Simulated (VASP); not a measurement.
Set up this calculation in VASP 6.6.1, as the native input.

| Item | Value |
| --- | --- |
| Task | single point |
| Functional | r2SCAN |
| Potentials or basis | VASP PAW PBE potentials, release 64 (Fe) |
| Cutoff | 520 eV |
| k mesh | 18 × 18 × 10 |
| Occupations | gaussian, width 0.1 eV |
| Spin | collinear spin, ferromagnetic start |
| Starting moments | [3.16, 3.16] μB |
| Dipole correction | no |
| Further INCAR settings | ALGO = Normal; EDIFF = 1e-07; NBANDS = 19 |

The system is Fe.

```
Fe
1.0
     2.54089    0.00000    0.00000
    -1.27044    2.20047    0.00000
     0.00000    0.00000    4.38426
Fe
2
Direct
  0.33333 0.66667 0.25000
  0.66667 0.33333 0.75000
```

This isn't the form of Fe at room conditions, which is bcc.

The input as run:

POSCAR

```
Fe
1.0
    2.5408870507      0.0000000000      0.0000000000
   -1.2704435254      2.2004727340      0.0000000000
    0.0000000000      0.0000000000      4.3842603663
Fe
2
Direct
    0.3333333333      0.6666666667      0.2500000000
    0.6666666667      0.3333333333      0.7500000000
```

INCAR.step1

```
ALGO     = Normal         # electronic algorithm
EDIFF    = 1E-4           # SCF threshold, eV
ENCUT    = 520            # plane-wave cutoff, eV
GGA      = PE             # functional
ISMEAR   = 0              # smearing method
ISPIN    = 2              # spin polarisation
LASPH    = T              # aspherical terms in the spheres
LCHARG   = F              # write CHGCAR
LMAXMIX  = 4              # l up to which the mixer works
LREAL    = F              # projectors in reciprocal space
LWAVE    = T              # write WAVECAR
MAGMOM   = 3.16 3.16      # initial moments
NBANDS   = 19             # bands
NELM     = 150            # most SCF steps
PREC     = Accurate       # precision mode
SIGMA    = 0.1            # smearing width, eV
```

INCAR.step2

```
ALGO     = Normal         # electronic algorithm
EDIFF    = 1E-7           # SCF threshold, eV
ENCUT    = 520            # plane-wave cutoff, eV
ISIF     = 2              # what is computed and relaxed
ISMEAR   = 0              # smearing method
ISPIN    = 2              # spin polarisation
ISTART   = 1            
LASPH    = T              # aspherical terms in the spheres
LCHARG   = F              # write CHGCAR
LMAXMIX  = 4              # l up to which the mixer works
LMIXTAU  = T            
LORBIT   = 11             # projections on sites
LREAL    = F              # projectors in reciprocal space
LWAVE    = F              # write WAVECAR
MAGMOM   = 3.16 3.16      # initial moments
METAGGA  = R2SCAN         # meta-GGA
NBANDS   = 19             # bands
NELM     = 150            # most SCF steps
PREC     = Accurate       # precision mode
SIGMA    = 0.1            # smearing width, eV
```

KPOINTS

```
k-points
0
Gamma
  18 18 10
```

Potentials or basis: VASP PAW PBE potentials, release 64 (Fe).

Command:

```console
$ cat potpaw_PBE.64/Fe/POTCAR > POTCAR
$ cp INCAR.step1 INCAR
$ mpirun -np 1 vasp_std > vasp.out
$ cp INCAR.step2 INCAR
$ mpirun -np 1 vasp_std > vasp.out
```

Results of the run:

```json
{"Pressure": "-0.4 GPa", "Net moment": "5.63 μB per cell", "Site moments": "Fe +2.86 μB", "Valence electrons inside the program's atomic spheres": "Fe 7.13"}
```

Caveat: the PAW data sets were made with another functional, which shifts forces and pressure a little.

Wall time 13 min on 1 thread of Intel(R) Xeon(R) 6975P-C (Granite Rapids), on a shared host, peak memory 0.27 GiB.
